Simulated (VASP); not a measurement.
Input of a VASP 6.6.1 run:

Contents of INCAR:

```
SYSTEM = Be
ALGO = Normal
EDIFF = 1E-8
ENCUT = 520
GGA = CA
GGA_COMPAT = .FALSE.
ISIF = 2
ISMEAR = -1
LASPH = .TRUE.
LCHARG = .FALSE.
LEFG = .TRUE.
LREAL = .FALSE.
LWAVE = .FALSE.
NBANDS = 7
NELM = 120
PREC = Accurate
SIGMA = 0.05
```

The input KPOINTS:

```
k-points
0
G
  15 15 15
  0 0 0
```

Contents of POSCAR:

```
Be
1.0
    2.1729507032      0.0000000000      0.0000000000
    0.0000000000      2.1729507032      0.0000000000
    0.0000000000      0.0000000000      2.1729507032
Be
1
Direct
    0.0000000000      0.0000000000      0.0000000000
```

Potentials or basis: VASP PAW LDA potentials, release 64 (Be).

The run is started by

```console
$ cat potpaw_LDA.64/Be/POTCAR > POTCAR
$ mpirun -np 1 vasp_std > vasp.out
```

What does it give for the band gap on the k mesh?

Zero (band 1 reaches 9.34 eV, above the bottom of band 2 at 3.14 eV).

Estimate the pressure.

-3.2 GPa.

Caveat: without QUAD_EFG the Cq values of the log hold for a quadrupole moment of 1 mb, not for the nuclei.

Time and hardware: the VASP run behind this took 5.2 s of wall time on one MPI rank of Intel Xeon Platinum 8259CL (Skylake/Cascade Lake). The host was shared, so the time is rough.
